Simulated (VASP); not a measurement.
# HgTe in VASP: notebook

The runs below take HgTe through single point, with PBEsol.

Program: VASP 6.6.1. These are calculated values, not measurements. Logs are shortened: lines on timing, memory, paths and dates and some standing lists are left out, and cuts for length are marked.

## (1) The cell of the first run

The cell holds a slab with vacuum, 10 atoms: a = 4.605 Å, b = 6.512 Å, c = 24.209 Å, α = 90.00°, β = 90.00°, γ = 90.00°.

## (2) Single point, PBEsol

INCAR reads:

```
SYSTEM = HgTe
ALGO = Normal ; DIPOL = 0.5 0.5 0.500
EDIFF = 1E-6 ; ENCUT = 520
GGA = PS ; IDIPOL = 3
ISIF = 2 ; ISMEAR = 0
LASPH = .TRUE. ; LCHARG = .FALSE.
LDIPOL = .TRUE. ; LREAL = .FALSE.
LWAVE = .FALSE. ; NBANDS = 56
NELM = 80 ; PREC = Accurate
SIGMA = 0.1
```

KPOINTS reads:

```
k-points
0
G
  8 6 1
  0 0 0
```

POSCAR reads:

```
HgTe
1.0
    4.6045184592      0.0000000000      0.0000000000
    0.0000000000      6.5117724532      0.0000000000
    0.0000000000      0.0000000000     24.2090369185
Hg Te
5 5
Direct
    0.5000000000      0.4474931065      0.3343366840
    0.0000000000      0.0244703710      0.3997571145
    0.5000000000      0.5085414215      0.4999972382
    0.0000000000      0.0244112771      0.6002623288
    0.5000000000      0.4474879249      0.6656599653
    0.0000000000      0.2477134080      0.3015040578
    0.5000000000      0.7721170624      0.4071768358
    0.0000000000      0.2579420016      0.4999989805
    0.5000000000      0.7720975366      0.5928086920
    0.0000000000      0.2477258904      0.6984981032
```

Potentials or basis: VASP PAW PBE potentials, release 64 (Hg, Te).

Started as:

```sh
$ cat potpaw_PBE.64/Hg/POTCAR potpaw_PBE.64/Te/POTCAR > POTCAR
$ mpirun -np 1 vasp_std > vasp.out
```

OUTCAR:

```text
SYSTEM = HgTe
   EDIFF = 1E-6
   ENCUT = 520
   GGA = PS
   ISIF = 2
   ISMEAR = 0
   LASPH = .TRUE.
   LREAL = .FALSE.
   NELM = 80
   PREC = Accurate

 ion  position               nearest neighbor table
   1  0.500  0.447  0.334-   7 2.75   6 2.76   6 2.76
   2  0.000  0.024  0.400-   6 2.79   7 2.83   7 2.83   8 2.86
   3  0.500  0.509  0.500-   8 2.82   8 2.82   9 2.83   7 2.83
   4  0.000  0.024  0.600-  10 2.79   9 2.83   9 2.83   8 2.86
   5  0.500  0.447  0.666-   9 2.75  10 2.76  10 2.76
   6  0.000  0.248  0.302-   1 2.76   1 2.76   2 2.79
   7  0.500  0.772  0.407-   1 2.75   3 2.83   2 2.83   2 2.83
   8  0.000  0.258  0.500-   3 2.82   3 2.82   2 2.86   4 2.86
   9  0.500  0.772  0.593-   5 2.75   3 2.83   4 2.83   4 2.83
  10  0.000  0.248  0.698-   5 2.76   5 2.76   4 2.79

  LATTYP: Found a simple orthorhombic cell.
 ALAT       =     4.6045184592
 B/A-ratio  =     1.4142135624
 C/A-ratio  =     5.2576696419

  Lattice vectors:

 A1 = (   4.6045184592,   0.0000000000,   0.0000000000)
 A2 = (   0.0000000000,   6.5117724532,   0.0000000000)
 A3 = (   0.0000000000,   0.0000000000,  24.2090369185)

Analysis of symmetry for initial positions (statically):
=====================================================================
 Subroutine PRICEL returns:
 Original cell was already a primitive cell.

 Routine SETGRP: Setting up the symmetry group for a
 simple orthorhombic supercell.

 Subroutine GETGRP returns: Found  2 space group operations
 (whereof  2 operations were pure point group operations)
 out of a pool of  8 trial point group operations.

The static configuration has the point symmetry C_1h.

Analysis of symmetry for dynamics (positions and initial velocities):
=====================================================================
 Subroutine PRICEL returns:
 Original cell was already a primitive cell.

 Routine SETGRP: Setting up the symmetry group for a
 simple orthorhombic supercell.

 Subroutine GETGRP returns: Found  2 space group operations
 (whereof  2 operations were pure point group operations)
 out of a pool of  8 trial point group operations.

The dynamic configuration has the point symmetry C_1h.

 Subroutine INISYM returns: Found  2 space group operations
 (whereof  2 operations are pure point group operations),
[... 116 lines left out ...]
   TEBEG  =    0.0;   TEEND  =   0.0 temperature during run
   PSTRESS=    0.0 pullay stress
   NELECT =      90.0000    total number of electrons
   NUPDOWN=      -1.0000    fix difference up-down
   EMIN   =  10.00;   EMAX   =-10.00  energy-range for DOS
   EFERMI =   0.00;   METHOD = LEGACY
   ISMEAR =     0;   SIGMA  =   0.10  broadening in eV -4-tet -1-fermi 0-gaus
   EFERMI_NEDOS =   21; number of points for ismear=-14 and -15
   IALGO  =     38    algorithm
   IMIX   =      4    mixing-type and parameters
     AMIX     =   0.40;   BMIX     =  1.00
     AMIX_MAG =   1.60;   BMIX_MAG =  1.00
  volume/ion in A,a.u.               =      72.59       489.84
  Fermi-wavevector in a.u.,A,eV,Ry     =   0.816336  1.542650  9.066972  0.666404
  Thomas-Fermi vector in A             =   1.926585
   LORBIT       =      0    0 simple, 1 ext, 2 COOP (PROOUT), +10 PAW based schemes
   GGA     = PS    functional components
   LHFCALC =     F    Hartree Fock is set to
   AEXX    =    0.0000 exact exchange contribution
   IVDW    =     0    specifies the selected vdW correction
   LEPSILON=     F    determine dielectric tensor
   LRPA    =     F    only Hartree local field effects (RPA)
 non-spin polarized calculation
 Gauss-broadening in eV      SIGMA  =   0.10
  energy-cutoff  :      520.00
  volume of cell :      725.87
 maximum number of plane-waves:     19612
 NGX is ok and might be reduce to    36

 number of electron      90.0000005 magnetization

 dipolmoment           0.000000      0.000000     -0.000146 electrons x Angstroem

 Free energy of the ion-electron system (eV)
  ---------------------------------------------------
  ext. energy  EPLUGINS =         0.00000000
  ---------------------------------------------------
  free energy    TOTEN  =       -21.18246269 eV

  energy without entropy =      -21.18239786  energy(sigma->0) =      -21.18243028

 E-fermi :  -1.0735     XC(G=0):  -4.6669

 val. band max:       -1.2629625042   @ k =   0.0000   0.0000   0.0000
 cond. band min:      -0.8839746585   @ k =   0.0000   0.0000   0.0000
 fundamental gap:      0.3789878457
 Fermi energy:        -1.0734680875

 k-point     1 :       0.0000    0.0000    0.0000
  band No.  band energies     occupation
      1     -12.9889      2.00000
      2     -12.7698      2.00000
      3     -12.4166      2.00000
      4     -12.2769      2.00000
      5     -12.2675      2.00000
      6      -8.5119      2.00000
[... 1169 lines left out ...]
     55       3.6382      0.00000
     56       3.8123      0.00000

------------------------ aborting loop because EDIFF is reached ----------------------------------------

 vacuum level on the upper side and lower side of the slab       (xc-potential included)        -0.175        -0.173

  FORCE on cell =-STRESS in cart. coord.  units (eV):
  Direction    XX          YY          ZZ          XY          YZ          ZX
  --------------------------------------------------------------------------------------
  -------------------------------------------------------------------------------------
  Total       -1.0357701     -0.1596878      0.1924737      0.0000000      0.0043444      0.0000000
  in kB       -2.2861936     -0.3524694      0.4248358      0.0000000      0.0095891      0.0000000
  external PRESSURE =      -0.7379424 kB  Pullay stress =       0.0000000 kB

 VOLUME and BASIS-vectors are now :
 -----------------------------------------------------------------------------
  energy-cutoff  :      520.00
  volume of cell :      725.87
      direct lattice vectors                 reciprocal lattice vectors
     4.604518459  0.000000000  0.000000000     0.217177976  0.000000000  0.000000000
     0.000000000  6.511772453  0.000000000     0.000000000  0.153568020  0.000000000
     0.000000000  0.000000000 24.209036919     0.000000000  0.000000000  0.041306889

 POSITION                                       TOTAL-FORCE (eV/Angst)
 -----------------------------------------------------------------------------------
      2.30226      2.91397      8.09397         0.000000     -0.000123     -0.008130
      0.00000      0.15935      9.67773         0.000000      0.005612      0.017993
      2.30226      3.31151     12.10445         0.000000     -0.010984     -0.001086
      0.00000      0.15896     14.53177         0.000000      0.006459     -0.019604
      2.30226      2.91394     16.11499         0.000000      0.000365      0.007626
      0.00000      1.61305      7.29912         0.000000     -0.006319     -0.034275
      2.30226      5.02785      9.85736         0.000000      0.008154      0.006201
      0.00000      1.67966     12.10449         0.000000     -0.005167      0.001425
      2.30226      5.02772     14.35133         0.000000      0.008340     -0.004761
      0.00000      1.61313     16.90997         0.000000     -0.006338      0.034611
 -----------------------------------------------------------------------------------
    total drift:                                0.000000     -0.000016     -0.000006

  FREE ENERGIE OF THE ION-ELECTRON SYSTEM (eV)
  ---------------------------------------------------
  free  energy   TOTEN  =       -21.1824626896 eV

  energy  without entropy=      -21.1823978608  energy(sigma->0) =      -21.18243028

 vacuum level on the upper side and lower side of the slab         3.426         3.427
```

stdout:

```text
POSCAR found type information on POSCAR HgTe
 POSCAR found :  2 types and      10 ions
 scaLAPACK will be used
 -----------------------------------------------------------------------------
|                                                                             |
|                                                                             |
|     You enforced a specific xc type in the INCAR file but a different       |
|     I HOPE YOU KNOW WHAT YOU ARE DOING!                                     |
|                                                                             |
 -----------------------------------------------------------------------------

 LDA part: xc-table for (Slater+PW92), standard interpolation
 POSCAR, INCAR and KPOINTS ok, starting setup
 FFT: planning ... GRIDC
 FFT: planning ... GRID_SOFT
 FFT: planning ... GRID
 WAVECAR not read
 entering main loop
```

Run time: 29 min. Hardware: 1 thread of Oxide Virtual Turin-like, shared host; peak memory 1 GiB.

What came out:

```yaml
Free_energy: -21.1825 eV
Largest_force: 0.035 eV/Å
Band_gap_on_the_k_mesh: 0.38 eV
```

Forces on the atoms (eV/Å):
```
Hg   0.000  0.000 -0.008
Hg   0.000  0.006  0.018
Hg   0.000 -0.011 -0.001
Hg   0.000  0.006 -0.020
Hg   0.000  0.000  0.008
Te   0.000 -0.006 -0.034
Te   0.000  0.008  0.006
Te   0.000 -0.005  0.001
Te   0.000  0.008 -0.005
Te   0.000 -0.006  0.035
```

Caveat: the PAW data sets were made with another functional, which shifts forces and pressure a little; spin-orbit coupling is left out, which moves the levels of the heavy elements.

[end of part 1 of 2]
